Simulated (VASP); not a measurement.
# GaSb (F-43m) in VASP: elastic constants with PBE+D3(BJ)

Aim: the elastic constants of GaSb with PBE+D3(BJ).

Everything below comes from runs of VASP 6.6.1. Logs are shortened: lines on timing, memory, paths and dates and some standing lists are left out, and cuts for length are marked.

## Step 1: The cell of the first run

It takes space group F-43m (No. 216, cubic). Conventional cell: a = 6.118 Å, b = 6.118 Å, c = 6.118 Å, α = 90.00°, β = 90.00°, γ = 90.00°. Ga (site symmetry -43m) has 4 Sb at 2.65 Å within 3.5 Å. Sb (site symmetry -43m) has 4 Ga at 2.65 Å within 3.5 Å.

## Step 2: Elastic constants, PBE+D3(BJ)

Input file INCAR:

```
PREC     = Accurate       # precision mode
ENCUT    = 500            # plane-wave cutoff, eV
EDIFF    = 1E-8           # SCF threshold, eV
ISMEAR   = 0              # smearing method
SIGMA    = 0.01           # smearing width, eV
LREAL    = F              # projectors in reciprocal space
LASPH    = T              # aspherical terms in the spheres
NELM     = 120            # most SCF steps
ALGO     = Normal         # electronic algorithm
ISIF     = 3              # what is computed and relaxed
LWAVE    = F              # write WAVECAR
LCHARG   = F              # write CHGCAR
GGA      = PE             # functional
IVDW     = 12             # dispersion correction
IBRION   = 6              # ionic algorithm
NFREE    = 2            
POTIM    = 0.015          # step
NSW      = 1              # ionic steps
GGA_COMPAT= F
```

Input file KPOINTS:

```
regular mesh
0
Gamma
  6 6 6
```

Input file POSCAR:

```
GaSb
1.0
    0.0000000000      3.0590000000      3.0590000000
    3.0590000000      0.0000000000      3.0590000000
    3.0590000000      3.0590000000      0.0000000000
Ga Sb
1 1
Direct
    0.0000000000      0.0000000000      0.0000000000
    0.2500000000      0.2500000000      0.2500000000
```

Potentials or basis: VASP PAW PBE potentials, release 64 (Ga_d, Sb).

The run is started by

```console
cat potpaw_PBE.64/Ga_d/POTCAR potpaw_PBE.64/Sb/POTCAR > POTCAR
mpirun -np 1 vasp_std > vasp.out
```

OUTCAR:

```text
PREC = Accurate
   ENCUT = 500
   EDIFF = 1E-8
   ISMEAR = 0
   LREAL = F
   LASPH = T
   NELM = 120
   ISIF = 3
   GGA = PE
   IVDW = 12
   IBRION = 6
   NFREE = 2
   POTIM = 0.015
   NSW = 1
 IVDW          = 12

 ion  position               nearest neighbor table
   1  0.000  0.000  0.000-   2 2.65   2 2.65   2 2.65   2 2.65
   2  0.250  0.250  0.250-   1 2.65   1 2.65   1 2.65   1 2.65

  LATTYP: Found a face centered cubic cell.
 ALAT       =     6.1180000000

  Lattice vectors:

 A1 = (   0.0000000000,   3.0590000000,   3.0590000000)
 A2 = (   3.0590000000,   0.0000000000,   3.0590000000)
 A3 = (   3.0590000000,   3.0590000000,   0.0000000000)

Analysis of symmetry for initial positions (statically):
=====================================================================
 Subroutine PRICEL returns:
 Original cell was already a primitive cell.

 Routine SETGRP: Setting up the symmetry group for a
 face centered cubic supercell.

 Subroutine GETGRP returns: Found 24 space group operations
 (whereof 24 operations were pure point group operations)
 out of a pool of 48 trial point group operations.

The static configuration has the point symmetry T_d .

Analysis of symmetry for dynamics (positions and initial velocities):
=====================================================================
 Subroutine PRICEL returns:
 Original cell was already a primitive cell.

 Routine SETGRP: Setting up the symmetry group for a
 face centered cubic supercell.

 Subroutine GETGRP returns: Found 24 space group operations
 (whereof 24 operations were pure point group operations)
 out of a pool of 48 trial point group operations.

The dynamic configuration has the point symmetry T_d .

 Subroutine INISYM returns: Found 24 space group operations
 (whereof 24 operations are pure point group operations),
 and found     1 'primitive' translations

----------------------------------------------------------------------------------------

                                     Primitive cell

  volume of cell :      57.2491

  direct lattice vectors                    reciprocal lattice vectors
     0.000000000  3.059000000  3.059000000    -0.163452109  0.163452109  0.163452109
     3.059000000  0.000000000  3.059000000     0.163452109 -0.163452109  0.163452109
     3.059000000  3.059000000  0.000000000     0.163452109  0.163452109 -0.163452109

  length of vectors
     4.326079287  4.326079287  4.326079287     0.283107357  0.283107357  0.283107357

  position of ions in fractional coordinates (direct lattice)
     0.000000000  0.000000000  0.000000000
     0.250000000  0.250000000  0.250000000

  ion indices of the primitive-cell ions
   primitive index   ion index
                 1           1
                 2           2

----------------------------------------------------------------------------------------

 KPOINTS: regular mesh

Automatic generation of k-mesh.
 Grid dimensions read from file:
 generate k-points for:    6    6    6

 Generating k-lattice:

  Cartesian coordinates                     Fractional coordinates (reciprocal lattice)
    -0.027242018  0.027242018  0.027242018     0.166666667  0.000000000  0.000000000
     0.027242018 -0.027242018  0.027242018     0.000000000  0.166666667  0.000000000
     0.027242018  0.027242018 -0.027242018     0.000000000  0.000000000  0.166666667

  Length of vectors
     0.047184559  0.047184559  0.047184559

  Shift w.r.t. Gamma in fractional coordinates (k-lattice)
     0.000000000  0.000000000  0.000000000

 Subroutine IBZKPT returns following result:
 ===========================================

 Found     16 irreducible k-points:

 Following reciprocal coordinates:
            Coordinates               Weight
  0.000000  0.000000  0.000000      1.000000
  0.166667  0.000000  0.000000      8.000000
  0.333333  0.000000  0.000000      8.000000
  0.500000  0.000000  0.000000      4.000000
  0.166667  0.166667  0.000000      6.000000
  0.333333  0.166667  0.000000     24.000000
[... 8 lines left out ...]
 -0.333333  0.333333  0.166667     24.000000
 -0.333333  0.500000  0.166667     12.000000
   k-points           NKPTS =     16   k-points in BZ     NKDIM =     16   number of bands    NBANDS=     13
   number of dos      NEDOS =    301   number of ions     NIONS =      2
   total plane-waves  NPLWV =  32768
   dimension x,y,z NGX =    32 NGY =   32 NGZ =   32
   dimension x,y,z NGXF=    64 NGYF=   64 NGZF=   64
[... 51 lines left out ...]

--------------------------------------- Ionic step        1  -------------------------------------------

 number of electron      17.9999986 magnetization

 Free energy of the ion-electron system (eV)
  ---------------------------------------------------
  ext. energy  EPLUGINS =         0.00000000
  ---------------------------------------------------
  free energy    TOTEN  =        -7.32094759 eV

  energy without entropy =       -7.32094261  energy(sigma->0) =       -7.32094510

------------------------ aborting loop because EDIFF is reached ----------------------------------------

 Edisp (eV)   -0.66498

 E8    (eV) :    -0.3119
[... 105 lines left out ...]
  FREE ENERGIE OF THE ION-ELECTRON SYSTEM (eV)
  ---------------------------------------------------
  free  energy   TOTEN  =        -7.9809795300 eV

  energy  without entropy=       -7.9809795300  energy(sigma->0) =       -7.98097953

 E-fermi :   4.7555     XC(G=0):  -9.0189

 val. band max:        4.7554593915   @ k =   0.0000   0.0000   0.0000
 cond. band min:       4.7554596016   @ k =   0.0000   0.0000   0.0000
 fundamental gap:      0.0000002100
 Fermi energy:         4.7554594966

 k-point     1 :       0.0000    0.0000    0.0000
  band No.  band energies     occupation
      1     -10.2846      2.00000
      2     -10.2826      2.00000
      3     -10.2826      2.00000
      4     -10.2370      2.00000
      5     -10.2351      2.00000
      6      -6.6468      2.00000
      7       4.6553      2.00000
      8       4.6690      2.00000
      9       4.7555      1.00001
     10       4.7555      0.99999
     11       7.4895      0.00000
     12       7.4895      0.00000
     13       7.5332      0.00000
[... 354 lines left out ...]
  band No.  band energies     occupation
      1     -10.3205      2.00000
      2     -10.2644      2.00000
      3     -10.2632      2.00000
      4     -10.2450      2.00000
      5     -10.2325      2.00000
      6      -4.5385      2.00000
      7      -1.5640      2.00000
      8       1.6764      2.00000
      9       2.4421      2.00000
     10       6.0085      0.00000
     11       7.3691      0.00000
     12      11.1140      0.00000
     13      11.7061      0.00000

 [... further k-points ...]

[... ionic steps 4 to 14 ...]

--------------------------------------- Ionic step       15  -------------------------------------------

 number of electron      17.9999993 magnetization

------------------------ aborting loop because EDIFF is reached ----------------------------------------
[... 75 lines left out ...]
--------------------------------------- Ionic step       17  -------------------------------------------

 number of electron      17.9999986 magnetization

 Free energy of the ion-electron system (eV)
  ---------------------------------------------------
  ext. energy  EPLUGINS =         0.00000000
  ---------------------------------------------------
  free energy    TOTEN  =        -7.32012159 eV

  energy without entropy =       -7.32007495  energy(sigma->0) =       -7.32009827

 E-fermi :   4.9172     XC(G=0):  -9.0837

 val. band max:        4.9138643886   @ k =   0.0000   0.0000   0.0000
 cond. band min:       4.9205998946   @ k =   0.0000   0.0000   0.0000
 fundamental gap:      0.0067355060
 Fermi energy:         4.9172321418

 k-point     1 :       0.0000    0.0000    0.0000
  band No.  band energies     occupation
      1     -10.1640      2.00000
      2     -10.1634      2.00000
      3     -10.1626      2.00000
      4     -10.1138      2.00000
      5     -10.1138      2.00000
      6      -6.5989      2.00000
      7       4.8339      2.00000
      8       4.8779      2.00000
      9       4.9139      1.36612
     10       4.9206      0.63388
     11       7.6159      0.00000
     12       7.6488      0.00000
     13       7.6840      0.00000
[... 354 lines left out ...]
  band No.  band energies     occupation
      1     -10.1938      2.00000
      2     -10.1502      2.00000
      3     -10.1495      2.00000
      4     -10.1165      2.00000
      5     -10.1129      2.00000
      6      -4.8475      2.00000
      7      -1.2960      2.00000
      8       2.3135      2.00000
      9       3.2319      2.00000
     10       6.5378      0.00000
     11       8.5240      0.00000
     12       9.6757      0.00000
     13      10.8584      0.00000

 [... further k-points ...]

------------------------ aborting loop because EDIFF is reached ----------------------------------------

 Edisp (eV)   -0.66499

 E8    (eV) :    -0.3119
[... 25 lines left out ...]
  FREE ENERGIE OF THE ION-ELECTRON SYSTEM (eV)
  ---------------------------------------------------
  free  energy   TOTEN  =        -7.9851073035 eV

  energy  without entropy=       -7.9850606650  energy(sigma->0) =       -7.98508398

 INTERNAL STRAIN TENSORS FROM STRAINED CELLS
 ============================================

 INTERNAL STRAIN TENSOR FOR ION    1 for displacements in x,y,z  (eV/Angst):
          X           Y           Z          XY          YZ          ZX
  --------------------------------------------------------------------------------
  x     0.00000    -0.00000    -0.00000    -0.00000     7.29081     0.00000
  y     0.00000     0.00000    -0.00000    -0.00000     0.00000     7.29100
  z     0.00000    -0.00000     0.00000     7.29031    -0.00000     0.00000

 INTERNAL STRAIN TENSORS FROM DISPLACED ATOMS
 ============================================

 INTERNAL STRAIN TENSOR FOR ION    1 for displacements in x,y,z  (eV/Angst):
          X           Y           Z          XY          YZ          ZX
  --------------------------------------------------------------------------------
  x     0.00000    -0.00000     0.00000     0.00000     7.93865     0.00000
  y    -0.00000     0.00000     0.00000     0.00000     0.00000     7.93865
  z    -0.00000     0.00000     0.00000     7.93865     0.00000     0.00000

 INTERNAL STRAIN TENSOR FOR ION    2 for displacements in x,y,z  (eV/Angst):
          X           Y           Z          XY          YZ          ZX
  --------------------------------------------------------------------------------
  x     0.00000    -0.00000    -0.00000     0.00000    -7.93105     0.00000
  y    -0.00000     0.00000    -0.00000     0.00000     0.00000    -7.93105
  z    -0.00000    -0.00000     0.00000    -7.93105     0.00000     0.00000

 Eigenvectors and eigenvalues of the dynamical matrix
 ----------------------------------------------------

   1 f  =    6.208980 THz    39.012172 2PiTHz  207.109282 cm-1    25.678267 meV
             X         Y         Z           dx          dy          dz
      0.000000  0.000000  0.000000     0.000000    0.000000    0.796984
      1.529500  1.529500  1.529500     0.000000    0.000000   -0.604000
[... 21 lines left out ...]
   6 f/i=    0.004359 THz     0.027387 2PiTHz    0.145394 cm-1     0.018027 meV
             X         Y         Z           dx          dy          dz
      0.000000  0.000000  0.000000    -0.544152    0.262134    0.000000
      1.529500  1.529500  1.529500    -0.718015    0.345889    0.000000

--------------------------------------------------------------------------------------------------------

 ELASTIC MODULI CONTR FROM IONIC RELAXATION (kBar)
 Direction    XX          YY          ZZ          XY          YZ          ZX
 --------------------------------------------------------------------------------
 XX          -0.0000     -0.0000     -0.0000     -0.0000     -0.0000     -0.0000
 YY          -0.0000     -0.0000     -0.0000     -0.0000     -0.0000     -0.0000
 ZZ          -0.0000     -0.0000     -0.0000     -0.0000     -0.0000     -0.0000
 XY          -0.0000     -0.0000     -0.0000   -251.8666      0.0000      0.0000
 YZ          -0.0000     -0.0000     -0.0000      0.0000   -251.8666     -0.0000
 ZX          -0.0000     -0.0000     -0.0000      0.0000     -0.0000   -251.8666
 --------------------------------------------------------------------------------

 TOTAL ELASTIC MODULI (kBar)
 Direction    XX          YY          ZZ          XY          YZ          ZX
 --------------------------------------------------------------------------------
 XX         738.5236    326.0591    326.0591     -0.0000     -0.0000      0.0000
 YY         326.0591    738.5236    326.0591     -0.0000     -0.0000     -0.0000
 ZZ         326.0591    326.0591    738.5236     -0.0000      0.0000      0.0000
 XY          -0.0000     -0.0000     -0.0000    295.3460      0.0000      0.0000
 YZ          -0.0000     -0.0000      0.0000      0.0000    295.3460     -0.0000
 ZX           0.0000     -0.0000      0.0000      0.0000     -0.0000    295.3460
 --------------------------------------------------------------------------------
```

Wall time 4.6 min (1 thread of Intel Xeon 8481C, shared host); peak memory 0.26 GiB.

Results:

```yaml
Elastic_constants_C11_C12_C44: 74, 33, 30 GPa
Voigt_bulk_modulus: 46 GPa
Highest_phonon_frequency_at_Γ_LO-TO_splitting_left_out: 207 cm⁻¹
Dispersion_energy_per_atom: -0.332 eV
```

Phonon frequencies in cm⁻¹ (negative: imaginary):
```
              q point        frequencies
(0.000, 0.000, 0.000)  0 0 0 207 207 207
```

Elastic tensor in Voigt notation (GPa, in the Cartesian axes of the cell as first typed):
```
74 33 33  0  0  0
33 74 33  0  0  0
33 33 74  0  0  0
 0  0  0 30  0  0
 0  0  0  0 30  0
 0  0  0  0  0 30
```

Clamped-ion elastic tensor (GPa):
```
74 33 33  0  0  0
33 74 33  0  0  0
33 33 74  0  0  0
 0  0  0 55  0  0
 0  0  0  0 55  0
 0  0  0  0  0 55
```

Caveat: spin-orbit coupling is left out, which moves the levels of the heavy elements.
